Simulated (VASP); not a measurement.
# MgCd5Te6 (P-4m2) in VASP: single point with PBE

Aim: the single point of MgCd5Te6 with PBE.

Program: VASP 6.6.1. These are calculated values, not measurements. Logs are shortened: lines on timing, memory, paths and dates and some standing lists are left out, and cuts for length are marked.

### 1 The cell of the first run

It takes space group P-4m2 (No. 115, tetragonal). Conventional cell: a = 4.674 Å, b = 4.674 Å, c = 19.742 Å, α = 90.00°, β = 90.00°, γ = 90.00°. Within 3.7 Å of Mg (site symmetry -4m2) lie 4 Te at 2.82 Å. Cd (site symmetry 2mm) has 4 Te at 2.86 to 2.87 Å within 3.8 Å. Within 3.8 Å of Cd (site symmetry 2mm) lie 4 Te at 2.86 Å. Cd (site symmetry -4m2) has 4 Te at 2.86 Å within 3.8 Å. Te (site symmetry 2mm) has 2 Mg at 2.82 Å and 2 Cd at 2.87 Å within 3.7 Å. Within 3.8 Å of Te (site symmetry 2mm) lie 4 Cd at 2.86 Å. Te (site symmetry 2mm) has 4 Cd at 2.86 Å within 3.8 Å.

### 2 Single point, PBE

File INCAR:

```
SYSTEM = MgCd5Te6
ALGO = Normal
EDIFF = 1E-7
ENCUT = 520
GGA = PE
ISIF = 2
ISMEAR = 0
LASPH = .True.
LCHARG = .False.
LREAL = .False.
LWAVE = .False.
NBANDS = 61
NELM = 100
PREC = Accurate
SIGMA = 0.02
```

File KPOINTS:

```
k-points
0
Gamma
  6 6 2
  0 0 0
```

File POSCAR:

```
MgCd5Te6
1.0
    4.6736728542      0.0000000000      0.0000000000
    0.0000000000      4.6736728542      0.0000000000
    0.0000000000      0.0000000000     19.7422476680
Mg Cd Te
1 5 6
Direct
    0.5000000000      0.5000000000      0.0000000000
    0.0000000000      0.0000000000      0.8355618520
    0.0000000000      0.0000000000      0.1644381480
    0.5000000000      0.5000000000      0.3321952268
    0.0000000000      0.0000000000      0.5000000000
    0.5000000000      0.5000000000      0.6678047732
    0.5000000000      0.0000000000      0.0801866321
    0.0000000000      0.5000000000      0.2483275030
    0.5000000000      0.0000000000      0.4160959690
    0.0000000000      0.5000000000      0.5839040310
    0.5000000000      0.0000000000      0.7516724970
    0.0000000000      0.5000000000      0.9198133679
```

Potentials or basis: VASP PAW PBE potentials, release 64 (Mg, Cd, Te).

Run with:

```console
$ cat potpaw_PBE.64/Mg/POTCAR potpaw_PBE.64/Cd/POTCAR potpaw_PBE.64/Te/POTCAR > POTCAR
$ mpirun -np 1 vasp_std > vasp.out
```

OUTCAR:

```text
SYSTEM = MgCd5Te6
   EDIFF = 1E-7
   ENCUT = 520
   GGA = PE
   ISIF = 2
   ISMEAR = 0
   LASPH = .True.
   LREAL = .False.
   NELM = 100
   PREC = Accurate

 ion  position               nearest neighbor table
   1  0.500  0.500  0.000-   7 2.82  12 2.82   7 2.82  12 2.82
   2  0.000  0.000  0.836-  11 2.86  11 2.86  12 2.87  12 2.87
   3  0.000  0.000  0.164-   8 2.86   8 2.86   7 2.87   7 2.87
   4  0.500  0.500  0.332-   8 2.86   8 2.86   9 2.86   9 2.86
   5  0.000  0.000  0.500-   9 2.86  10 2.86  10 2.86   9 2.86
   6  0.500  0.500  0.668-  11 2.86  11 2.86  10 2.86  10 2.86
   7  0.500  0.000  0.080-   1 2.82   1 2.82   3 2.87   3 2.87
   8  0.000  0.500  0.248-   4 2.86   4 2.86   3 2.86   3 2.86
   9  0.500  0.000  0.416-   4 2.86   4 2.86   5 2.86   5 2.86
  10  0.000  0.500  0.584-   6 2.86   6 2.86   5 2.86   5 2.86
  11  0.500  0.000  0.752-   6 2.86   6 2.86   2 2.86   2 2.86
  12  0.000  0.500  0.920-   1 2.82   1 2.82   2 2.87   2 2.87

  LATTYP: Found a simple tetragonal cell.
 ALAT       =     4.6736728542
 C/A-ratio  =     4.2241398326

  Lattice vectors:

 A1 = (   4.6736728542,   0.0000000000,   0.0000000000)
 A2 = (   0.0000000000,   4.6736728542,   0.0000000000)
 A3 = (   0.0000000000,   0.0000000000,  19.7422476680)

Analysis of symmetry for initial positions (statically):
=====================================================================
 Subroutine PRICEL returns:
 Original cell was already a primitive cell.

 Routine SETGRP: Setting up the symmetry group for a
 simple tetragonal supercell.

 Subroutine GETGRP returns: Found  8 space group operations
 (whereof  8 operations were pure point group operations)
 out of a pool of 16 trial point group operations.

The static configuration has the point symmetry D_2d.

Analysis of symmetry for dynamics (positions and initial velocities):
=====================================================================
 Subroutine PRICEL returns:
 Original cell was already a primitive cell.

 Routine SETGRP: Setting up the symmetry group for a
 simple tetragonal supercell.

 Subroutine GETGRP returns: Found  8 space group operations
 (whereof  8 operations were pure point group operations)
 out of a pool of 16 trial point group operations.

The dynamic configuration has the point symmetry D_2d.

 Subroutine INISYM returns: Found  8 space group operations
 (whereof  8 operations are pure point group operations),
 and found     1 'primitive' translations

----------------------------------------------------------------------------------------

                                     Primitive cell

  volume of cell :     431.2342

  direct lattice vectors                    reciprocal lattice vectors
     4.673672854  0.000000000  0.000000000     0.213964484  0.000000000  0.000000000
     0.000000000  4.673672854  0.000000000     0.000000000  0.213964484  0.000000000
     0.000000000  0.000000000 19.742247668     0.000000000  0.000000000  0.050652794

  length of vectors
     4.673672854  4.673672854 19.742247668     0.213964484  0.213964484  0.050652794

  position of ions in fractional coordinates (direct lattice)
     0.500000000  0.500000000  0.000000000
     0.000000000  0.000000000  0.835561852
     0.000000000  0.000000000  0.164438148
     0.500000000  0.500000000  0.332195227
     0.000000000  0.000000000  0.500000000
     0.500000000  0.500000000  0.667804773
     0.500000000  0.000000000  0.080186632
     0.000000000  0.500000000  0.248327503
     0.500000000  0.000000000  0.416095969
     0.000000000  0.500000000  0.583904031
     0.500000000  0.000000000  0.751672497
     0.000000000  0.500000000  0.919813368

  ion indices of the primitive-cell ions
   primitive index   ion index
                 1           1
                 2           2
                 3           3
                 4           4
                 5           5
                 6           6
                 7           7
                 8           8
                 9           9
                10          10
                11          11
                12          12

----------------------------------------------------------------------------------------

 KPOINTS: k-points

Automatic generation of k-mesh.
 Grid dimensions read from file:
 generate k-points for:    6    6    2

 Generating k-lattice:

  Cartesian coordinates                     Fractional coordinates (reciprocal lattice)
     0.035660747  0.000000000  0.000000000     0.166666667  0.000000000  0.000000000
     0.000000000  0.035660747  0.000000000     0.000000000  0.166666667  0.000000000
     0.000000000  0.000000000  0.025326397     0.000000000  0.000000000  0.500000000

  Length of vectors
     0.035660747  0.035660747  0.025326397

  Shift w.r.t. Gamma in fractional coordinates (k-lattice)
     0.000000000  0.000000000  0.000000000

 Subroutine IBZKPT returns following result:
 ===========================================

 Found     20 irreducible k-points:

 Following reciprocal coordinates:
            Coordinates               Weight
  0.000000  0.000000  0.000000      1.000000
  0.166667  0.000000  0.000000      4.000000
  0.333333  0.000000  0.000000      4.000000
  0.500000  0.000000  0.000000      2.000000
  0.166667  0.166667  0.000000      4.000000
  0.333333  0.166667  0.000000      8.000000
[... 12 lines left out ...]
  0.500000  0.333333  0.500000      4.000000
  0.500000  0.500000  0.500000      1.000000
   k-points           NKPTS =     20   k-points in BZ     NKDIM =     20   number of bands    NBANDS=     61
   number of dos      NEDOS =    301   number of ions     NIONS =     12
   total plane-waves  NPLWV = 194400
   dimension x,y,z NGX =    36 NGY =   36 NGZ =  150
   dimension x,y,z NGXF=    72 NGYF=   72 NGZF=  300
   ions per type =               1   5   6
   NGX,Y,Z   is equivalent  to a cutoff of  12.81, 12.81, 12.63 a.u.
   NGXF,Y,Z  is equivalent  to a cutoff of  25.61, 25.61, 25.26 a.u.
 SYSTEM =  MgCd5Te6
   PREC   = accura    normal or accurate (medium, high low for compatibility)
   ISTART =      0    job   : 0-new  1-cont  2-samecut
   ICHARG =      2    charge: 1-file 2-atom 10-const
   ISPIN  =      1    spin polarized calculation?
   LNONCOLLINEAR =      F non collinear calculations
   LSORBIT =      F    spin-orbit coupling
   LASPH  =      T    aspherical Exc in radial PAW
   ENCUT  =  520.0 eV  38.22 Ry    6.18 a.u.   8.69  8.69 36.71*2*pi/ulx,y,z
   NELM   =    100;   NELMIN=  2; NELMDL= -5     # of ELM steps
   EDIFF  = 0.1E-06   stopping-criterion for ELM
   LREAL  =      F    real-space projection
   EDIFFG = 0.1E-05   stopping-criterion for IOM
   NSW    =      0    number of steps for IOM
   IBRION =     -1    ionic relax: 0-MD 1-quasi-New 2-CG
   NFREE  =      0    steps in history (QN), initial steepest desc. (CG)
   ISIF   =      2    stress and relaxation
   ISYM   =      2    0-nonsym 1-usesym 2-fastsym
   POTIM  = 0.5000    time-step for ionic-motion
   TEBEG  =    0.0;   TEEND  =   0.0 temperature during run
   PSTRESS=    0.0 pullay stress
   NELECT =      98.0000    total number of electrons
   NUPDOWN=      -1.0000    fix difference up-down
   EMIN   =  10.00;   EMAX   =-10.00  energy-range for DOS
   EFERMI =   0.00;   METHOD = LEGACY
   ISMEAR =     0;   SIGMA  =   0.02  broadening in eV -4-tet -1-fermi 0-gaus
   EFERMI_NEDOS =   21; number of points for ismear=-14 and -15
   IALGO  =     38    algorithm
   IMIX   =      4    mixing-type and parameters
     AMIX     =   0.40;   BMIX     =  1.00
     AMIX_MAG =   1.60;   BMIX_MAG =  1.00
  volume/ion in A,a.u.               =      35.94       242.51
  Fermi-wavevector in a.u.,A,eV,Ry     =   0.999031  1.887896 13.579480  0.998064
  Thomas-Fermi vector in A             =   2.131294
   LORBIT       =      0    0 simple, 1 ext, 2 COOP (PROOUT), +10 PAW based schemes
   GGA     = PE    functional components
   LHFCALC =     F    Hartree Fock is set to
   AEXX    =    0.0000 exact exchange contribution
   IVDW    =     0    specifies the selected vdW correction
   LEPSILON=     F    determine dielectric tensor
   LRPA    =     F    only Hartree local field effects (RPA)
 non-spin polarized calculation
 Gauss-broadening in eV      SIGMA  =   0.02
  energy-cutoff  :      520.00
  volume of cell :      431.23
 maximum number of plane-waves:     11697
 NGX is ok and might be reduce to    36

 number of electron      98.0000000 magnetization

 Free energy of the ion-electron system (eV)
  ---------------------------------------------------
  ext. energy  EPLUGINS =         0.00000000
  ---------------------------------------------------
  free energy    TOTEN  =       -30.44599703 eV

  energy without entropy =      -30.44599703  energy(sigma->0) =      -30.44599703

 E-fermi :   1.9141     XC(G=0):  -8.2225

 val. band max:        1.8074525151   @ k =   0.0000   0.0000   0.0000
 cond. band min:       2.6257554725   @ k =   0.0000   0.0000   0.0000
 fundamental gap:      0.8183029574
 Fermi energy:         1.9141161378

 k-point     1 :       0.0000    0.0000    0.0000
  band No.  band energies     occupation
      1      -8.9438      2.00000
      2      -8.8332      2.00000
      3      -8.7885      2.00000
      4      -8.5993      2.00000
      5      -8.5769      2.00000
      6      -8.3542      2.00000
[... 53 lines left out ...]
     60       5.7126      0.00000
     61       6.5475      0.00000

 k-point     2 :       0.1667    0.0000    0.0000
  band No.  band energies     occupation
      1      -8.8850      2.00000
      2      -8.7901      2.00000
      3      -8.7398      2.00000
      4      -8.5796      2.00000
      5      -8.5693      2.00000
      6      -8.3500      2.00000
[... 1141 lines left out ...]
     60       6.4876      0.00000
     61       6.5174      0.00000

 k-point    20 :       0.5000    0.5000    0.5000
  band No.  band energies     occupation
      1      -8.5231      2.00000
      2      -8.5231      2.00000
      3      -8.5204      2.00000
      4      -8.5204      2.00000
      5      -8.2923      2.00000
      6      -8.2923      2.00000
[... 53 lines left out ...]
     60       6.4909      0.00000
     61       6.4909      0.00000

------------------------ aborting loop because EDIFF is reached ----------------------------------------

  FORCE on cell =-STRESS in cart. coord.  units (eV):
  Direction    XX          YY          ZZ          XY          YZ          ZX
  --------------------------------------------------------------------------------------
  -------------------------------------------------------------------------------------
  Total        0.2196983      0.2196983      0.2611389      0.0000000      0.0000000      0.0000000
  in kB        0.8162515      0.8162515      0.9702173      0.0000000      0.0000000      0.0000000
  external PRESSURE =       0.8675734 kB  Pullay stress =       0.0000000 kB

 VOLUME and BASIS-vectors are now :
 -----------------------------------------------------------------------------
  energy-cutoff  :      520.00
  volume of cell :      431.23
      direct lattice vectors                 reciprocal lattice vectors
     4.673672854  0.000000000  0.000000000     0.213964484  0.000000000  0.000000000
     0.000000000  4.673672854  0.000000000     0.000000000  0.213964484  0.000000000
     0.000000000  0.000000000 19.742247668     0.000000000  0.000000000  0.050652794

 POSITION                                       TOTAL-FORCE (eV/Angst)
 -----------------------------------------------------------------------------------
      2.33684      2.33684      0.00000        -0.000000      0.000000      0.000000
      0.00000      0.00000     16.49587        -0.000000      0.000000      0.001114
      0.00000      0.00000      3.24638        -0.000000      0.000000     -0.001114
      2.33684      2.33684      6.55828         0.000000      0.000000      0.000864
      0.00000      0.00000      9.87112        -0.000000      0.000000      0.000000
      2.33684      2.33684     13.18397        -0.000000     -0.000000     -0.000864
      2.33684      0.00000      1.58306        -0.000000      0.000000     -0.015958
      0.00000      2.33684      4.90254        -0.000000      0.000000     -0.000371
      2.33684      0.00000      8.21467        -0.000000      0.000000     -0.000031
      0.00000      2.33684     11.52758        -0.000000      0.000000      0.000031
      2.33684      0.00000     14.83970        -0.000000      0.000000      0.000371
      0.00000      2.33684     18.15918        -0.000000     -0.000000      0.015958
 -----------------------------------------------------------------------------------
    total drift:                                0.000000      0.000000      0.000000

  FREE ENERGIE OF THE ION-ELECTRON SYSTEM (eV)
  ---------------------------------------------------
  free  energy   TOTEN  =       -30.4459970275 eV

  energy  without entropy=      -30.4459970275  energy(sigma->0) =      -30.44599703
```

Run time: 15 min. Hardware: 1 thread of Intel Xeon (Emerald Rapids), shared host; peak memory 0.73 GiB.

Results:

- Free energy: -30.4460 eV
- Pressure: 0.1 GPa
- Largest force: 0.016 eV/Å
- Band gap on the k mesh: 0.82 eV

Forces on the atoms (eV/Å):
```
Mg   0.000  0.000  0.000
Cd   0.000  0.000  0.001
Cd   0.000  0.000 -0.001
Cd   0.000  0.000  0.001
Cd   0.000  0.000  0.000
Cd   0.000  0.000 -0.001
Te   0.000  0.000 -0.016
Te   0.000  0.000  0.000
Te   0.000  0.000  0.000
Te   0.000  0.000  0.000
Te   0.000  0.000  0.000
Te   0.000  0.000  0.016
```

Levels at points of the mesh, in eV from the valence-band top:
```
           k point  band 45  band 46  band 47  band 48  band 49  band 50  band 51  band 52  band 53  band 54
(0.00, 0.00, 0.00)    -0.46    -0.46    -0.02     0.00     0.00     0.82     2.32     2.49     2.74     2.77
(0.50, 0.00, 0.00)    -0.68    -0.63    -0.63    -0.62    -0.62     2.13     2.16     2.18     2.54     3.10
(0.50, 0.50, 0.00)    -1.80    -1.60    -1.59    -1.59    -1.58     2.59     2.74     2.74     2.89     3.56
(0.00, 0.00, 0.50)    -0.57    -0.23    -0.23    -0.09    -0.09     1.40     1.64     2.67     2.75     2.86
(0.50, 0.00, 0.50)    -0.64    -0.63    -0.62    -0.62    -0.62     1.81     2.01     2.76     2.77     2.81
(0.50, 0.50, 0.50)    -1.68    -1.68    -1.68    -1.66    -1.66     2.79     2.98     2.98     3.01     3.02
```

Caveat: spin-orbit coupling is left out, which moves the levels of the heavy elements.
